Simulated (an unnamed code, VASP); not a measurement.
## Co: VASP beside the unnamed code

The input INCAR:

```
PREC     = Accurate       # precision mode
ENCUT    = 690            # plane-wave cutoff, eV
EDIFF    = 1E-6           # SCF threshold, eV
ISMEAR   = -1             # smearing method
SIGMA    = 0.05           # smearing width, eV
LREAL    = False          # projectors in reciprocal space
LASPH    = True           # aspherical terms in the spheres
NELM     = 200            # most SCF steps
ALGO     = Normal         # electronic algorithm
ISIF     = 2              # what is computed and relaxed
LWAVE    = False          # write WAVECAR
LCHARG   = True           # write CHGCAR
ISPIN    = 2              # spin polarisation
MAGMOM   = 4              # initial moments
LORBIT   = 11             # projections on sites
NUPDOWN  = 4.0            # fixed moment
LMAXMIX  = 4              # l up to which the mixer works
GGA      = PE             # functional
LELF     = True           # ELF
LVHAR    = True         
NBANDS   = 18             # bands
GGA_COMPAT= False
```

File KPOINTS:

```
Automatic mesh
0
Gamma
  11 11 11
```

POSCAR

```
Co
1.0
   -1.4145745000      1.3929095500      1.3921574700
    1.4429802800     -1.3751271500      1.4027808400
    1.4112696000      1.3718222500     -1.3743750600
Co
1
Direct
    0.0000000000      0.0000000000      0.0000000000
```

The input input.yaml:

```yaml
crystal:
  lattice:
    - [-1.4145745, 1.39290955, 1.39215747]
    - [1.44298028, -1.37512715, 1.40278084]
    - [1.4112696, 1.37182225, -1.37437506]
  atoms:
    - { symbol: Co, position: [0.0, 0.0, 0.0], spin: 4.0 }
hamiltonian:
  xc: pbe
  pseudopotentials: { kind: paw }
magnetization:
  spin_polarized: true
  initial_magnetization: 4.0
  spin_locking: { lock_magnetization: hard }
kpoints:
  mp_grid: { grid: [11, 11, 11] }
scf:
  occupations: { method: fermi_dirac, width: 0.05 }
  lower_state_search: "off"
output:
  forces: true
  stress: true
  eigenvalues: true
  write_density: true
  write_potential: true
  elf: true
  volumetric_format: npy
```

Alike in both runs: task single point; functional PBE; k mesh 11 × 11 × 11; occupations fermi-dirac, width 0.05 eV; collinear spin; fixed moment 4 μB.

```csv
,VASP,unnamed code
version,VASP 6.6.1,unnamed code
potentials or method,"VASP PAW PBE potentials, release 64 (Co_sv)",unnamed-code PAW
plane-wave cutoff (eV),690,420
valence electrons in the cell,17,17
```

|  | VASP | unnamed code | unnamed code less VASP |
| --- | --- | --- | --- |
| net moment per atom (μB) | 4.00 | 4.00 | 0.000 |
| size of the moment on the site where the two differ most (μB) | 3.31 | 3.45 | +0.135 |

Site moments also hang on the region over which each program counts them.

How long it took:

- unnamed code: 11 s of wall time on 2 threads of an Arm Neoverse V2, started by `dft run input.yaml --threads 2 --pin off --max-ram 5632MiB --backend cpu --events-out ev --progress --plain --runs-dir out`.

Each run was timed once on a host shared with other jobs, which can slow it. A time includes anything else that the run computed. The unnamed code was a development build. These times show the scale of the cost.
